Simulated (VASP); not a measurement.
Se, 3 atoms in the cell. It takes space group P3_121 (No. 152, trigonal). Conventional cell: a = 3.885 Å, b = 3.885 Å, c = 5.140 Å, α = 90.00°, β = 90.00°, γ = 120.00°. Within 3.0 Å of Se (site symmetry 2) lie 2 Se at 2.26 Å.  This cell differs from its parent crystal: atoms shifted along a free coordinate, c/a of the conventional cell at fixed volume 1.3228.

```yaml
Program: VASP 6.6.1
Task: single point
Functional: PBEsol
Dispersion: D3(BJ)
Potentials_or_basis: VASP PAW PBE potentials, release 64 (Se)
Cutoff: 520 eV
k_mesh: 12 × 12 × 8
Occupations: gaussian, width 0.03 eV
Spin: no spin polarisation
Dipole_correction: no
Further_INCAR_settings: ALGO = Normal; EDIFF = 1e-06; NBANDS = 16
```

Potentials or basis: VASP PAW PBE potentials, release 64 (Se).

The run is started by

```sh
$ cat potpaw_PBE.64/Se/POTCAR > POTCAR
$ mpirun -np 1 vasp_std > vasp.out
```

Hardware: 1 thread of Intel(R) Xeon(R) 6975P-C (Granite Rapids) (shared host).

Q: Estimate the wall time of this run.

A: Run time: 46 s on 1 thread of Intel(R) Xeon(R) 6975P-C (Granite Rapids), with other jobs on the host, peak memory 0.26 GiB. Counts: scf iterations 11, k points 131.
